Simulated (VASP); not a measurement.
# Mn (P6_3/mmc) in VASP: notebook, part 2 of 2

VASP 6.6.1. The steps go on from the part before.

## Step 3: Single point, PBEsol (volume scaled by 0.88)

INCAR reads:

```
PREC     = Accurate       # precision mode
ENCUT    = 520            # plane-wave cutoff, eV
EDIFF    = 1E-6           # SCF threshold, eV
ISMEAR   = -1             # smearing method
SIGMA    = 0.1            # smearing width, eV
LREAL    = F              # projectors in reciprocal space
LASPH    = T              # aspherical terms in the spheres
NELM     = 100            # most SCF steps
ALGO     = Normal         # electronic algorithm
ISIF     = 2              # what is computed and relaxed
LWAVE    = F              # write WAVECAR
LCHARG   = F              # write CHGCAR
GGA      = PS             # functional
NBANDS   = 34             # bands
```

KPOINTS reads:

```
regular mesh
0
Gamma
  16 16 5
```

POSCAR reads:

```
Mn
1.0
    2.3526310168      0.0000000000      0.0000000000
   -1.1763155084      2.0374382263      0.0000000000
    0.0000000000      0.0000000000      7.5873476841
Mn
4
Direct
    1.0000000000      0.0000000000      1.0000000000
    1.0000000000      0.0000000000      0.5000000000
    0.3333333333      0.6666666667      0.2500000000
    0.6666666667      0.3333333333      0.7500000000
```

Potentials or basis: VASP PAW PBE potentials, release 64 (Mn_pv).

On the command line:

```console
$ cat potpaw_PBE.64/Mn_pv/POTCAR > POTCAR
$ mpirun -np 1 vasp_std > vasp.out
```

OUTCAR:

```text
PREC = Accurate
   ENCUT = 520
   EDIFF = 1E-6
   ISMEAR = -1
   LREAL = F
   LASPH = T
   NELM = 100
   ISIF = 2
   GGA = PS

 ion  position               nearest neighbor table
   1  0.000  0.000  0.000-   3 2.33   4 2.33   4 2.33   3 2.33   4 2.33   3 2.33
   2  0.000  0.000  0.500-   3 2.33   4 2.33   4 2.33   3 2.33   4 2.33   3 2.33
   3  0.333  0.667  0.250-   1 2.33   2 2.33   1 2.33   2 2.33   1 2.33   2 2.33
   4  0.667  0.333  0.750-   1 2.33   2 2.33   1 2.33   2 2.33   1 2.33   2 2.33

  LATTYP: Found a hexagonal cell.
 ALAT       =     2.3526310168
 C/A-ratio  =     3.2250478847

  Lattice vectors:

 A1 = (   2.3526310168,   0.0000000000,   0.0000000000)
 A2 = (  -1.1763155084,   2.0374382263,   0.0000000000)
 A3 = (   0.0000000000,   0.0000000000,   7.5873476841)

Analysis of symmetry for initial positions (statically):
=====================================================================
 Subroutine PRICEL returns:
 Original cell was already a primitive cell.

 Routine SETGRP: Setting up the symmetry group for a
 hexagonal supercell.

 Subroutine GETGRP returns: Found 24 space group operations
 (whereof 12 operations were pure point group operations)
 out of a pool of 24 trial point group operations.

The static configuration has the point symmetry D_3d.
 The point group associated with its full space group is D_6h.

Analysis of symmetry for dynamics (positions and initial velocities):
=====================================================================
 Subroutine PRICEL returns:
 Original cell was already a primitive cell.

 Routine SETGRP: Setting up the symmetry group for a
 hexagonal supercell.

 Subroutine GETGRP returns: Found 24 space group operations
 (whereof 12 operations were pure point group operations)
 out of a pool of 24 trial point group operations.

The dynamic configuration has the point symmetry D_3d.
 The point group associated with its full space group is D_6h.

 Subroutine INISYM returns: Found 24 space group operations
 (whereof 12 operations are pure point group operations),
 and found     1 'primitive' translations

----------------------------------------------------------------------------------------

                                     Primitive cell

  volume of cell :      36.3687

  direct lattice vectors                    reciprocal lattice vectors
     2.352631017  0.000000000  0.000000000     0.425056030  0.245406213  0.000000000
    -1.176315508  2.037438226  0.000000000     0.000000000  0.490812427  0.000000000
     0.000000000  0.000000000  7.587347684     0.000000000  0.000000000  0.131798362

  length of vectors
     2.352631017  2.352631017  7.587347684     0.490812427  0.490812427  0.131798362

  position of ions in fractional coordinates (direct lattice)
     0.000000000  0.000000000  0.000000000
     0.000000000  0.000000000  0.500000000
     0.333333333  0.666666667  0.250000000
     0.666666667  0.333333333  0.750000000

  ion indices of the primitive-cell ions
   primitive index   ion index
                 1           1
                 2           2
                 3           3
                 4           4

----------------------------------------------------------------------------------------
[... 22 lines left out ...]

 Found     90 irreducible k-points:

 Following reciprocal coordinates:
            Coordinates               Weight
  0.000000  0.000000  0.000000      1.000000
  0.062500 -0.000000  0.000000      6.000000
  0.125000 -0.000000  0.000000      6.000000
  0.187500 -0.000000  0.000000      6.000000
  0.250000 -0.000000  0.000000      6.000000
  0.312500 -0.000000  0.000000      6.000000
[... 16 lines left out ...]
  0.187500  0.187500  0.000000      6.000000
  0.250000  0.187500  0.000000     12.000000
 [... further k-points ...]
   k-points           NKPTS =     90   k-points in BZ     NKDIM =     90   number of bands    NBANDS=     34
   number of dos      NEDOS =    301   number of ions     NIONS =      4
   total plane-waves  NPLWV =  18144
   dimension x,y,z NGX =    18 NGY =   18 NGZ =   56
   dimension x,y,z NGXF=    36 NGYF=   36 NGZF=  112
   ions per type =               4
   NGX,Y,Z   is equivalent  to a cutoff of  12.72, 12.72, 12.27 a.u.
   NGXF,Y,Z  is equivalent  to a cutoff of  25.44, 25.44, 24.54 a.u.
 SYSTEM =  unknown system
   PREC   = accura    normal or accurate (medium, high low for compatibility)
   ISTART =      0    job   : 0-new  1-cont  2-samecut
   ICHARG =      2    charge: 1-file 2-atom 10-const
   ISPIN  =      1    spin polarized calculation?
   LNONCOLLINEAR =      F non collinear calculations
   LSORBIT =      F    spin-orbit coupling
   LASPH  =      T    aspherical Exc in radial PAW
   ENCUT  =  520.0 eV  38.22 Ry    6.18 a.u.   4.37  4.37 14.11*2*pi/ulx,y,z
   NELM   =    100;   NELMIN=  2; NELMDL= -5     # of ELM steps
   EDIFF  = 0.1E-05   stopping-criterion for ELM
   LREAL  =      F    real-space projection
   EDIFFG = 0.1E-04   stopping-criterion for IOM
   NSW    =      0    number of steps for IOM
   IBRION =     -1    ionic relax: 0-MD 1-quasi-New 2-CG
   NFREE  =      0    steps in history (QN), initial steepest desc. (CG)
   ISIF   =      2    stress and relaxation
   ISYM   =      2    0-nonsym 1-usesym 2-fastsym
   POTIM  = 0.5000    time-step for ionic-motion
   TEBEG  =    0.0;   TEEND  =   0.0 temperature during run
   PSTRESS=    0.0 pullay stress
   NELECT =      52.0000    total number of electrons
   NUPDOWN=      -1.0000    fix difference up-down
   EMIN   =  10.00;   EMAX   =-10.00  energy-range for DOS
   EFERMI =   0.00;   METHOD = LEGACY
   ISMEAR =    -1;   SIGMA  =   0.10  broadening in eV -4-tet -1-fermi 0-gaus
   EFERMI_NEDOS =   21; number of points for ismear=-14 and -15
   IALGO  =     38    algorithm
   IMIX   =      4    mixing-type and parameters
     AMIX     =   0.40;   BMIX     =  1.00
     AMIX_MAG =   1.60;   BMIX_MAG =  1.00
  volume/ion in A,a.u.               =       9.09        61.36
  Fermi-wavevector in a.u.,A,eV,Ry     =   1.844307  3.485235 46.279782  3.401468
  Thomas-Fermi vector in A             =   2.895813
   LORBIT       =      0    0 simple, 1 ext, 2 COOP (PROOUT), +10 PAW based schemes
   GGA     = PS    functional components
   LHFCALC =     F    Hartree Fock is set to
   AEXX    =    0.0000 exact exchange contribution
   IVDW    =     0    specifies the selected vdW correction
   LEPSILON=     F    determine dielectric tensor
   LRPA    =     F    only Hartree local field effects (RPA)
 non-spin polarized calculation
  energy-cutoff  :      520.00
  volume of cell :       36.37
 maximum number of plane-waves:      1007
 NGX is ok and might be reduce to    18
   NGX =  9   NGY =  9   NGZ = 29

 number of electron      52.0000015 magnetization

 Free energy of the ion-electron system (eV)
  ---------------------------------------------------
  ext. energy  EPLUGINS =         0.00000000
  ---------------------------------------------------
  free energy    TOTEN  =       -38.18798786 eV

  energy without entropy =      -38.05001136  energy(sigma->0) =      -38.11899961

 E-fermi :  12.8300     XC(G=0): -15.2396

 val. band max:       12.8228805313   @ k =   0.3125   0.2500   0.0000
 cond. band min:      12.8371621121   @ k =   0.1875   0.0625   0.4000
 fundamental gap:      0.0142815808
 Fermi energy:        12.8300315300

 k-point     1 :       0.0000    0.0000    0.0000
  band No.  band energies     occupation
      1     -35.7623      2.00000
      2     -35.1473      2.00000
      3     -35.0629      2.00000
      4     -34.6025      2.00000
      5     -34.6025      2.00000
      6     -34.5163      2.00000
[... 877 lines left out ...]
     33      16.1675      0.00000
     34      17.0276      0.00000

 [... further k-points ...]

------------------------ aborting loop because EDIFF is reached ----------------------------------------

  FORCE on cell =-STRESS in cart. coord.  units (eV):
  Direction    XX          YY          ZZ          XY          YZ          ZX
  --------------------------------------------------------------------------------------
  -------------------------------------------------------------------------------------
  Total       11.8761325     11.8761325     11.8007919     -0.0000000      0.0000000      0.0000000
  in kB      523.1875040    523.1875040    519.8684717     -0.0000000      0.0000000      0.0000000
  external PRESSURE =     522.0811599 kB  Pullay stress =       0.0000000 kB

 VOLUME and BASIS-vectors are now :
 -----------------------------------------------------------------------------
  energy-cutoff  :      520.00
  volume of cell :       36.37
      direct lattice vectors                 reciprocal lattice vectors
     2.352631017  0.000000000  0.000000000     0.425056030  0.245406213  0.000000000
    -1.176315508  2.037438226  0.000000000     0.000000000  0.490812427  0.000000000
     0.000000000  0.000000000  7.587347684     0.000000000  0.000000000  0.131798362

 POSITION                                       TOTAL-FORCE (eV/Angst)
 -----------------------------------------------------------------------------------
      0.00000      0.00000      0.00000        -0.000000      0.000000     -0.000000
      0.00000      0.00000      3.79367        -0.000000      0.000000     -0.000000
     -0.00000      1.35829      1.89684         0.000000     -0.000000      0.000000
      1.17632      0.67915      5.69051        -0.000000      0.000000     -0.000000
 -----------------------------------------------------------------------------------
    total drift:                                0.000000     -0.000000      0.000000

  FREE ENERGIE OF THE ION-ELECTRON SYSTEM (eV)
  ---------------------------------------------------
  free  energy   TOTEN  =       -38.1879878634 eV

  energy  without entropy=      -38.0500113645  energy(sigma->0) =      -38.11899961
```

Wall time 74 s (1 thread of Intel Xeon Platinum 8488C (Sapphire Rapids), shared host); peak memory 0.2 GiB.

What came out:

```yaml
Free_energy: -38.1880 eV
Pressure: 52.2 GPa
Band_gap_on_the_k_mesh: zero (band 26 reaches 14.57 eV, above the bottom of band 27 at 11.79 eV)
```

Stress tensor (GPa, compression positive):
```
52.32  0.00  0.00
 0.00 52.32  0.00
 0.00  0.00 51.99
```

Caveat: the PAW data sets were made with another functional, which shifts forces and pressure a little; the run has no spin polarisation.

## Step 4: Single point, PBEsol (volume scaled by 0.92)

INCAR reads:

```
SYSTEM = Mn
PREC     = Accurate       ! precision mode
ENCUT    = 520            ! plane-wave cutoff, eV
EDIFF    = 1E-7           ! SCF threshold, eV
ISMEAR   = -1             ! smearing method
SIGMA    = 0.1            ! smearing width, eV
LREAL    = .FALSE.        ! projectors in reciprocal space
LASPH    = .TRUE.         ! aspherical terms in the spheres
NELM     = 60             ! most SCF steps
ALGO     = Normal         ! electronic algorithm
ISIF     = 2              ! what is computed and relaxed
LWAVE    = .FALSE.        ! write WAVECAR
LCHARG   = .FALSE.        ! write CHGCAR
GGA      = PS             ! functional
NBANDS   = 34             ! bands
```

KPOINTS reads:

```
regular mesh
0
G
  16 16 5
  0 0 0
```

POSCAR reads:

```
Mn
1.0
    2.3877500901      0.0000000000      0.0000000000
   -1.1938750450      2.0678522360      0.0000000000
    0.0000000000      0.0000000000      7.7006083774
Mn
4
Direct
    1.0000000000      0.0000000000      1.0000000000
    1.0000000000      0.0000000000      0.5000000000
    0.3333333333      0.6666666667      0.2500000000
    0.6666666667      0.3333333333      0.7500000000
```

Potentials or basis: VASP PAW PBE potentials, release 64 (Mn_pv).

On the command line:

```console
$ cat potpaw_PBE.64/Mn_pv/POTCAR > POTCAR
$ mpirun -np 1 vasp_std > vasp.out
```

OUTCAR:

```text
SYSTEM = Mn
   PREC = Accurate
   ENCUT = 520
   EDIFF = 1E-7
   ISMEAR = -1
   LREAL = .FALSE.
   LASPH = .TRUE.
   NELM = 60
   ISIF = 2
   GGA = PS

 ion  position               nearest neighbor table
   1  0.000  0.000  0.000-   3 2.37   4 2.37   4 2.37   3 2.37   4 2.37   3 2.37
   2  0.000  0.000  0.500-   3 2.37   4 2.37   4 2.37   3 2.37   4 2.37   3 2.37
   3  0.333  0.667  0.250-   1 2.37   2 2.37   1 2.37   2 2.37   1 2.37   2 2.37
   4  0.667  0.333  0.750-   1 2.37   2 2.37   1 2.37   2 2.37   1 2.37   2 2.37

  LATTYP: Found a hexagonal cell.
 ALAT       =     2.3877500901
 C/A-ratio  =     3.2250478848

  Lattice vectors:

 A1 = (   2.3877500901,   0.0000000000,   0.0000000000)
 A2 = (  -1.1938750450,   2.0678522360,   0.0000000000)
 A3 = (   0.0000000000,   0.0000000000,   7.7006083774)

Analysis of symmetry for initial positions (statically):
=====================================================================
 Subroutine PRICEL returns:
 Original cell was already a primitive cell.

 Routine SETGRP: Setting up the symmetry group for a
 hexagonal supercell.

 Subroutine GETGRP returns: Found 24 space group operations
 (whereof 12 operations were pure point group operations)
 out of a pool of 24 trial point group operations.

The static configuration has the point symmetry D_3d.
 The point group associated with its full space group is D_6h.

Analysis of symmetry for dynamics (positions and initial velocities):
=====================================================================
 Subroutine PRICEL returns:
 Original cell was already a primitive cell.

 Routine SETGRP: Setting up the symmetry group for a
 hexagonal supercell.

 Subroutine GETGRP returns: Found 24 space group operations
 (whereof 12 operations were pure point group operations)
 out of a pool of 24 trial point group operations.

The dynamic configuration has the point symmetry D_3d.
[... 116 lines left out ...]
   NUPDOWN=      -1.0000    fix difference up-down
   EMIN   =  10.00;   EMAX   =-10.00  energy-range for DOS
   EFERMI =   0.00;   METHOD = LEGACY
   ISMEAR =    -1;   SIGMA  =   0.10  broadening in eV -4-tet -1-fermi 0-gaus
   EFERMI_NEDOS =   21; number of points for ismear=-14 and -15
   IALGO  =     38    algorithm
   IMIX   =      4    mixing-type and parameters
     AMIX     =   0.40;   BMIX     =  1.00
     AMIX_MAG =   1.60;   BMIX_MAG =  1.00
  volume/ion in A,a.u.               =       9.51        64.15
  Fermi-wavevector in a.u.,A,eV,Ry     =   1.817181  3.433974 44.928425  3.302146
  Thomas-Fermi vector in A             =   2.874438
   LORBIT       =      0    0 simple, 1 ext, 2 COOP (PROOUT), +10 PAW based schemes
   GGA     = PS    functional components
   LHFCALC =     F    Hartree Fock is set to
   AEXX    =    0.0000 exact exchange contribution
   IVDW    =     0    specifies the selected vdW correction
   LEPSILON=     F    determine dielectric tensor
   LRPA    =     F    only Hartree local field effects (RPA)
 non-spin polarized calculation
  energy-cutoff  :      520.00
  volume of cell :       38.02
 maximum number of plane-waves:      1055
 NGX is ok and might be reduce to    18
   NGX =  9   NGY =  9   NGZ = 29

 number of electron      51.9999955 magnetization

 Free energy of the ion-electron system (eV)
  ---------------------------------------------------
  ext. energy  EPLUGINS =         0.00000000
  ---------------------------------------------------
  free energy    TOTEN  =       -38.61392373 eV

  energy without entropy =      -38.46704095  energy(sigma->0) =      -38.54048234

 E-fermi :  12.1085     XC(G=0): -14.9539

 val. band max:       12.1064765798   @ k =   0.3125   0.2500   0.0000
 cond. band min:      12.1223119093   @ k =   0.1875   0.0625   0.4000
 fundamental gap:      0.0158353295
 Fermi energy:        12.1084973982

 k-point     1 :       0.0000    0.0000    0.0000
  band No.  band energies     occupation
      1     -36.3590      2.00000
      2     -35.8253      2.00000
      3     -35.7457      2.00000
      4     -35.3512      2.00000
      5     -35.3512      2.00000
      6     -35.2759      2.00000
[... 877 lines left out ...]
     33      15.2345      0.00000
     34      16.0519      0.00000

 [... further k-points ...]
[... 5 lines left out ...]
  --------------------------------------------------------------------------------------
  -------------------------------------------------------------------------------------
  Total        7.3526433      7.3526433      7.2979771      0.0000000      0.0000000      0.0000000
  in kB      309.8280035    309.8280035    307.5244639      0.0000000      0.0000000      0.0000000
  external PRESSURE =     309.0601570 kB  Pullay stress =       0.0000000 kB

 VOLUME and BASIS-vectors are now :
 -----------------------------------------------------------------------------
  energy-cutoff  :      520.00
  volume of cell :       38.02
      direct lattice vectors                 reciprocal lattice vectors
     2.387750090  0.000000000  0.000000000     0.418804298  0.241796774  0.000000000
    -1.193875045  2.067852236  0.000000000     0.000000000  0.483593548  0.000000000
     0.000000000  0.000000000  7.700608377     0.000000000  0.000000000  0.129859870

 POSITION                                       TOTAL-FORCE (eV/Angst)
 -----------------------------------------------------------------------------------
      0.00000      0.00000      0.00000         0.000000      0.000000     -0.000000
      0.00000      0.00000      3.85030         0.000000      0.000000     -0.000000
     -0.00000      1.37857      1.92515         0.000000     -0.000000      0.000000
      1.19388      0.68928      5.77546        -0.000000     -0.000000      0.000000
 -----------------------------------------------------------------------------------
    total drift:                                0.000000     -0.000000      0.000000

  FREE ENERGIE OF THE ION-ELECTRON SYSTEM (eV)
  ---------------------------------------------------
  free  energy   TOTEN  =       -38.6139237321 eV

  energy  without entropy=      -38.4670409548  energy(sigma->0) =      -38.54048234
```

stdout:

```text
POSCAR found type information on POSCAR Mn
 POSCAR found :  1 types and       4 ions
 scaLAPACK will be used
 -----------------------------------------------------------------------------
|                                                                             |
|                                                                             |
|     You enforced a specific xc type in the INCAR file but a different       |
|     I HOPE YOU KNOW WHAT YOU ARE DOING!                                     |
|                                                                             |
 -----------------------------------------------------------------------------

 LDA part: xc-table for (Slater+PW92), standard interpolation
 POSCAR, INCAR and KPOINTS ok, starting setup
 FFT: planning ... GRIDC
 FFT: planning ... GRID_SOFT
 FFT: planning ... GRID
 WAVECAR not read
 entering main loop
```

Wall time 89 s (1 thread of Intel Xeon Platinum 8488C (Sapphire Rapids), shared host); peak memory 0.21 GiB.

Results:

```yaml
Free_energy: -38.6139 eV
Pressure: 30.9 GPa
Band_gap_on_the_k_mesh: zero (band 26 reaches 13.71 eV, above the bottom of band 27 at 11.07 eV)
```

Caveat: the PAW data sets were made with another functional, which shifts forces and pressure a little; the run has no spin polarisation.

## Step 5: The runs side by side

| cell | k mesh | gap on the mesh (eV) | pressure (GPa) |
| --- | --- | --- | --- |
| a = 2.455, b = 2.455, c = 7.918 Å, angles 90.0, 90.0, 120.0°, 4 atoms | 14 × 14 × 4 | none | -0.1 |
| a = 2.353, b = 2.353, c = 7.587 Å, angles 90.0, 90.0, 120.0°, 4 atoms | 16 × 16 × 5 | none | 52.2 |
| a = 2.388, b = 2.388, c = 7.701 Å, angles 90.0, 90.0, 120.0°, 4 atoms | 16 × 16 × 5 | none | 30.9 |

Alike in all rows: task single point; level PBEsol; potentials or basis VASP PAW PBE potentials, release 64 (Mn_pv); no spin polarisation; cutoff (eV) 520; smearing fermi-dirac 0.1 eV.

Caveats: the PAW data sets were made with another functional, which shifts forces and pressure a little; the run has no spin polarisation.

Total energies depend on the potentials used, so only differences within one code and one set of settings carry meaning.
